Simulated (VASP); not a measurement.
# CSO in VASP: single point with r2SCAN+D3(BJ)

Aim: the single point of CSO with r2SCAN+D3(BJ).

Everything below comes from runs of VASP 6.6.1. Logs are shortened: lines on timing, memory, paths and dates and some standing lists are left out, and cuts for length are marked.

### 1 The cell of the first run

The cell holds a disordered packing, 18 atoms: a = 8.651 Å, b = 8.651 Å, c = 8.651 Å, α = 90.00°, β = 90.00°, γ = 90.00°.

### 2 Single point, r2SCAN+D3(BJ)

File POSCAR:

```
CSO
1.0
    8.6508260000      0.0000000000      0.0000000000
    0.0000000000      8.6508260000      0.0000000000
    0.0000000000      0.0000000000      8.6508260000
O C S
6 6 6
Direct
    0.4203837432      0.1736616402      0.3308479098
    0.5109313893      0.5333371792      0.3511865685
    0.5115625628      0.8532126824      0.5261191008
    1.0171822951      0.8707477305      0.0823987685
    0.5053326589      0.4073761101      0.9960630594
    0.2794166805      0.4246544277      0.6174778857
    0.3032103380      0.2229245169      0.2887107766
    0.5903770971      0.4917023868      0.4507350484
    0.3781771703      0.8518908431      0.5136072434
    0.9180952912      0.8863950456      0.1714280241
    0.4900716220      0.5393039774      0.9784074906
    0.1848665109      0.4633567906      0.7041870597
    0.1455084100      0.2884688899      0.2321319751
    0.6974578684      0.4360621281      0.5842407182
    0.1987022003      0.8502118293      0.4980394835
    0.7845469517      0.9063900195      0.2909285913
    0.4696578949      0.7163644697      0.9536943413
    0.0582676154      0.5162251328      0.8205257550
```

File INCAR.step1:

```
SYSTEM = CSO
ALGO = Normal ; EDIFF = 1E-5
ENCUT = 1100 ; GGA = PE
GGA_COMPAT = .FALSE. ; ISMEAR = -1
LASPH = .TRUE. ; LCHARG = .FALSE.
LREAL = Auto ; LWAVE = .TRUE.
NBANDS = 63 ; NELM = 120
PREC = Accurate ; SIGMA = 0.05
```

File INCAR.step2:

```
SYSTEM = CSO
ALGO = Normal ; EDIFF = 1E-6
ENCUT = 1100 ; GGA_COMPAT = .FALSE.
ISIF = 2 ; ISMEAR = -1
ISTART = 1 ; IVDW = 12
LASPH = .TRUE. ; LCHARG = .FALSE.
LMIXTAU = .TRUE. ; LREAL = Auto
LWAVE = .FALSE. ; METAGGA = R2SCAN
NBANDS = 63 ; NELM = 120
PREC = Accurate ; SIGMA = 0.05
VDW_A1 = 0.49484001 ; VDW_A2 = 5.73083694
VDW_S6 = 1.0 ; VDW_S8 = 0.78981345
```

File KPOINTS:

```
k-points
0
G
  1 1 1
  0 0 0
```

Potentials or basis: VASP PAW PBE potentials, release 64 (O_h, C_h, S).

Command:

```console
cat potpaw_PBE.64/O_h/POTCAR potpaw_PBE.64/C_h/POTCAR potpaw_PBE.64/S/POTCAR > POTCAR
cp INCAR.step1 INCAR
mpirun -np 1 vasp_gam > vasp.out
cp INCAR.step2 INCAR
mpirun -np 1 vasp_gam > vasp.out
```

OUTCAR:

```text
SYSTEM = CSO
   EDIFF = 1E-6
   ENCUT = 1100
   ISIF = 2
   ISMEAR = -1
   ISTART = 1
   IVDW = 12
   LASPH = .TRUE.
   LREAL = Auto
   METAGGA = R2SCAN
   NELM = 120
   PREC = Accurate
 IVDW          = 12

 ion  position               nearest neighbor table
   1  0.420  0.174  0.331-   7 1.16
   2  0.511  0.533  0.351-   8 1.16
   3  0.512  0.853  0.526-   9 1.16
   4  0.017  0.871  0.082-  10 1.16
   5  0.505  0.407  0.996-  11 1.16
   6  0.279  0.425  0.617-  12 1.16
   7  0.303  0.223  0.289-   1 1.16  13 1.56
   8  0.590  0.492  0.451-   2 1.16  14 1.56
   9  0.378  0.852  0.514-   3 1.16  15 1.56
  10  0.918  0.886  0.171-   4 1.16  16 1.56
  11  0.490  0.539  0.978-   5 1.16  17 1.56
  12  0.185  0.463  0.704-   6 1.16  18 1.56
  13  0.146  0.288  0.232-   7 1.56
  14  0.697  0.436  0.584-   8 1.56
  15  0.199  0.850  0.498-   9 1.56
  16  0.785  0.906  0.291-  10 1.56
  17  0.470  0.716  0.954-  11 1.56
  18  0.058  0.516  0.821-  12 1.56

  LATTYP: Found a simple cubic cell.
 ALAT       =     8.6508260000

  Lattice vectors:

 A1 = (   8.6508260000,   0.0000000000,   0.0000000000)
 A2 = (   0.0000000000,   8.6508260000,   0.0000000000)
 A3 = (   0.0000000000,   0.0000000000,   8.6508260000)

Analysis of symmetry for initial positions (statically):
=====================================================================
 Subroutine PRICEL returns:
 Original cell was already a primitive cell.

 Routine SETGRP: Setting up the symmetry group for a
 simple cubic supercell.

 Subroutine GETGRP returns: Found  1 space group operations
 (whereof  1 operations were pure point group operations)
 out of a pool of 48 trial point group operations.

The static configuration has the point symmetry C_1 .

Analysis of symmetry for dynamics (positions and initial velocities):
=====================================================================
 Subroutine PRICEL returns:
 Original cell was already a primitive cell.

 Routine SETGRP: Setting up the symmetry group for a
 simple cubic supercell.

 Subroutine GETGRP returns: Found  1 space group operations
 (whereof  1 operations were pure point group operations)
 out of a pool of 48 trial point group operations.

The dynamic configuration has the point symmetry C_1 .

 Subroutine INISYM returns: Found  1 space group operations
 (whereof  1 operations are pure point group operations),
 and found     1 'primitive' translations

----------------------------------------------------------------------------------------

                                     Primitive cell

  volume of cell :     647.4001

  direct lattice vectors                    reciprocal lattice vectors
     8.650826000  0.000000000  0.000000000     0.115595898  0.000000000  0.000000000
     0.000000000  8.650826000  0.000000000     0.000000000  0.115595898  0.000000000
     0.000000000  0.000000000  8.650826000     0.000000000  0.000000000  0.115595898

  length of vectors
     8.650826000  8.650826000  8.650826000     0.115595898  0.115595898  0.115595898

  position of ions in fractional coordinates (direct lattice)
     0.420383743  0.173661640  0.330847910
     0.510931389  0.533337179  0.351186568
     0.511562563  0.853212682  0.526119101
     0.017182295  0.870747730  0.082398768
     0.505332659  0.407376110  0.996063059
     0.279416680  0.424654428  0.617477886
[... 10 lines left out ...]
     0.469657895  0.716364470  0.953694341
     0.058267615  0.516225133  0.820525755

  ion indices of the primitive-cell ions
   primitive index   ion index
                 1           1
                 2           2
                 3           3
                 4           4
                 5           5
                 6           6
[... 10 lines left out ...]
                17          17
                18          18

----------------------------------------------------------------------------------------

 KPOINTS: k-points

Automatic generation of k-mesh.
 Grid dimensions read from file:
 generate k-points for:    1    1    1

 Generating k-lattice:

  Cartesian coordinates                     Fractional coordinates (reciprocal lattice)
     0.115595898  0.000000000  0.000000000     1.000000000  0.000000000  0.000000000
     0.000000000  0.115595898  0.000000000     0.000000000  1.000000000  0.000000000
     0.000000000  0.000000000  0.115595898     0.000000000  0.000000000  1.000000000

  Length of vectors
     0.115595898  0.115595898  0.115595898

  Shift w.r.t. Gamma in fractional coordinates (k-lattice)
     0.000000000  0.000000000  0.000000000

 Subroutine IBZKPT returns following result:
 ===========================================

 Found      1 irreducible k-points:

 Following reciprocal coordinates:
            Coordinates               Weight
  0.000000  0.000000  0.000000      1.000000
   k-points           NKPTS =      1   k-points in BZ     NKDIM =      1   number of bands    NBANDS=     63
   number of dos      NEDOS =    301   number of ions     NIONS =     18
   total plane-waves  NPLWV = 884736
   dimension x,y,z NGX =    96 NGY =   96 NGZ =   96
   dimension x,y,z NGXF=   192 NGYF=  192 NGZF=  192
   ions per type =               6   6   6
   NGX,Y,Z   is equivalent  to a cutoff of  18.45, 18.45, 18.45 a.u.
   NGXF,Y,Z  is equivalent  to a cutoff of  36.90, 36.90, 36.90 a.u.
 SYSTEM =  CSO
   PREC   = accura    normal or accurate (medium, high low for compatibility)
   ISTART =      1    job   : 0-new  1-cont  2-samecut
   ICHARG =      0    charge: 1-file 2-atom 10-const
   ISPIN  =      1    spin polarized calculation?
   LNONCOLLINEAR =      F non collinear calculations
   LSORBIT =      F    spin-orbit coupling
   LASPH  =      T    aspherical Exc in radial PAW
   ENCUT  = 1100.0 eV  80.85 Ry    8.99 a.u.  23.39 23.39 23.39*2*pi/ulx,y,z
   NELM   =    120;   NELMIN=  2; NELMDL=  0     # of ELM steps
   EDIFF  = 0.1E-05   stopping-criterion for ELM
   LREAL  =      T    real-space projection
   EDIFFG = 0.1E-04   stopping-criterion for IOM
   NSW    =      0    number of steps for IOM
   IBRION =     -1    ionic relax: 0-MD 1-quasi-New 2-CG
   NFREE  =      0    steps in history (QN), initial steepest desc. (CG)
   ISIF   =      2    stress and relaxation
   ISYM   =      2    0-nonsym 1-usesym 2-fastsym
   POTIM  = 0.5000    time-step for ionic-motion
   TEBEG  =    0.0;   TEEND  =   0.0 temperature during run
   PSTRESS=    0.0 pullay stress
   NELECT =      96.0000    total number of electrons
   NUPDOWN=      -1.0000    fix difference up-down
   EMIN   =  10.00;   EMAX   =-10.00  energy-range for DOS
   EFERMI =   0.00;   METHOD = LEGACY
   ISMEAR =    -1;   SIGMA  =   0.05  broadening in eV -4-tet -1-fermi 0-gaus
   EFERMI_NEDOS =   21; number of points for ismear=-14 and -15
   IALGO  =     38    algorithm
   IMIX   =      4    mixing-type and parameters
     AMIX     =   0.40;   BMIX     =  1.00
     AMIX_MAG =   1.60;   BMIX_MAG =  1.00
  volume/ion in A,a.u.               =      35.97       242.72
  Fermi-wavevector in a.u.,A,eV,Ry     =   0.866512  1.637469 10.215828  0.750842
  Thomas-Fermi vector in A             =   1.984911
   LORBIT       =      0    0 simple, 1 ext, 2 COOP (PROOUT), +10 PAW based schemes
   METAGGA = R2SCAN    functional components
   LHFCALC =     F    Hartree Fock is set to
   AEXX    =    0.0000 exact exchange contribution
   IVDW    =    12    specifies the selected vdW correction
   LEPSILON=     F    determine dielectric tensor
   LRPA    =     F    only Hartree local field effects (RPA)
 non-spin polarized calculation
  energy-cutoff  :     1100.00
  volume of cell :      647.40
 maximum number of plane-waves:     26858
 NGX is ok and might be reduce to    96
   NGX = 47   NGY = 47   NGZ = 47

 number of electron      95.9999999 magnetization

 Free energy of the ion-electron system (eV)
  ---------------------------------------------------
  ext. energy  EPLUGINS =         0.00000000
  ---------------------------------------------------
  free energy    TOTEN  =      -153.67028565 eV

  energy without entropy =     -153.67028565  energy(sigma->0) =     -153.67028565

 E-fermi :  -2.8506     XC(G=0):  -5.2989

 val. band max:       -4.1604754068   @ k =   0.0000   0.0000   0.0000
 cond. band min:       1.3672950457   @ k =   0.0000   0.0000   0.0000
 fundamental gap:      5.5277704525
 Fermi energy:        -2.8506388802

 k-point     1 :       0.0000    0.0000    0.0000
  band No.  band energies     occupation
      1     -26.8543      2.00000
      2     -26.8115      2.00000
      3     -26.7331      2.00000
      4     -26.7087      2.00000
      5     -26.6902      2.00000
      6     -26.6841      2.00000
[... 52 lines left out ...]
     59       1.8338      0.00000
     60       1.9625      0.00000
 [bands above 60 left out]

------------------------ aborting loop because EDIFF is reached ----------------------------------------

 Edisp (eV)   -0.56722

 E8    (eV) :    -0.1312

  FORCE on cell =-STRESS in cart. coord.  units (eV):
  Direction    XX          YY          ZZ          XY          YZ          ZX
  --------------------------------------------------------------------------------------
  -------------------------------------------------------------------------------------
  Total      -2.65817    -1.68001    -1.88020     0.46006     0.09276     0.22138
  in kB      -6.57840    -4.15767    -4.65309     1.13854     0.22955     0.54786
  external pressure =       -5.13 kB  Pullay stress =        0.00 kB

 VOLUME and BASIS-vectors are now :
 -----------------------------------------------------------------------------
  energy-cutoff  :     1100.00
  volume of cell :      647.40
      direct lattice vectors                 reciprocal lattice vectors
     8.650826000  0.000000000  0.000000000     0.115595898  0.000000000  0.000000000
     0.000000000  8.650826000  0.000000000     0.000000000  0.115595898  0.000000000
     0.000000000  0.000000000  8.650826000     0.000000000  0.000000000  0.115595898

 POSITION                                       TOTAL-FORCE (eV/Angst)
 -----------------------------------------------------------------------------------
      3.63667      1.50232      2.86211        -0.027761      0.019740     -0.006145
      4.41998      4.61381      3.03805         0.034400     -0.015549      0.056980
      4.42544      7.38099      4.55136        -0.135193     -0.004984      0.029461
      0.14864      7.53269      0.71282        -0.144524      0.019745      0.125163
      4.37154      3.52414      8.61677        -0.012869      0.070137     -0.007083
      2.41719      3.67361      5.34169        -0.057243      0.018580      0.065624
[... 10 lines left out ...]
      4.06293      6.19714      8.25024         0.031525     -0.274697      0.037944
      0.50406      4.46577      7.09823         0.208092     -0.083765     -0.188487
 -----------------------------------------------------------------------------------
    total drift:                               -0.026262     -0.008778     -0.001473

  FREE ENERGIE OF THE ION-ELECTRON SYSTEM (eV)
  ---------------------------------------------------
  free  energy   TOTEN  =      -154.2375056647 eV

  energy  without entropy=     -154.2375056647  energy(sigma->0) =     -154.23750566
```

Run time: 10 min. Hardware: 1 thread of Intel Xeon 6975P-C (Granite Rapids), shared host; peak memory 1.8 GiB.

What came out:

```yaml
Free_energy: -154.2375 eV
Pressure: -0.5 GPa
Largest_force: 0.396 eV/Å
Dispersion_energy_per_atom: -0.032 eV
```

Forces in eV/Å, atoms in the order of the input:
```
O   -0.028  0.020 -0.006
O    0.034 -0.016  0.057
O   -0.135 -0.005  0.029
O   -0.145  0.020  0.125
O   -0.013  0.070 -0.007
O   -0.057  0.019  0.066
C   -0.201  0.091 -0.076
C    0.134 -0.079  0.161
C   -0.221  0.005 -0.022
C   -0.120  0.016  0.106
C   -0.022  0.202 -0.036
C   -0.143  0.062  0.125
S    0.233 -0.100  0.087
S   -0.179  0.105 -0.230
S    0.326 -0.006  0.030
S    0.296 -0.046 -0.260
S    0.032 -0.275  0.038
S    0.208 -0.084 -0.188
```

Caveat: the k points lie up to 0.73 Å⁻¹ apart; the PAW data sets were made with another functional, which shifts forces and pressure a little.
